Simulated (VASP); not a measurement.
A run of VASP 6.6.1 is set up as follows.

File INCAR:

```
SYSTEM = AlCu6
ALGO = Normal
EDIFF = 1E-6
ENCUT = 600
GGA = PE
GGA_COMPAT = .False.
ISIF = 2
ISMEAR = 0
LASPH = .True.
LCHARG = .True.
LELF = .True.
LREAL = .False.
LVHAR = .True.
LWAVE = .False.
NBANDS = 44
NELM = 120
PREC = Accurate
SIGMA = 0.2
```

KPOINTS

```
k-points
0
Gamma
  4 4 4
  0 0 0
```

The input POSCAR:

```
AlCu6
1.0
    0.0000000000      3.6113481274      3.6113481274
    3.6113481274      0.0000000000      3.6113481274
    3.6113481274      3.6113481274      0.0000000000
Al Cu
1 6
Direct
    0.7500000000      0.7500000000      0.7500000000
    0.7499906103      0.2500093897      0.2500093897
    0.2500093897      0.7499906103      0.7499906103
    0.2500093897      0.7499906103      0.2500093897
    0.7499906103      0.2500093897      0.7499906103
    0.2500093897      0.2500093897      0.7499906103
    0.7499906103      0.7499906103      0.2500093897
```

Potentials or basis: VASP PAW PBE potentials, release 64 (Al, Cu).

Launch:

```bash
$ cat potpaw_PBE.64/Al/POTCAR potpaw_PBE.64/Cu/POTCAR > POTCAR
$ mpirun -np 1 vasp_std > vasp.out
```

(1) Predict the pressure.

(2) Predict the band gap on the k mesh.

Answers

(1) 0.5 GPa.

(2) zero (an odd number of electrons rules out a gap without spin polarisation).

Caveat: the k points lie up to 0.38 Å⁻¹ apart, too coarse for converged energies and pressures of a metal.

Timing: the PBE single point behind this (7 atoms in its input) took 66 s (wall time) on one MPI rank of Intel Xeon 8481C. The host was shared with other jobs.
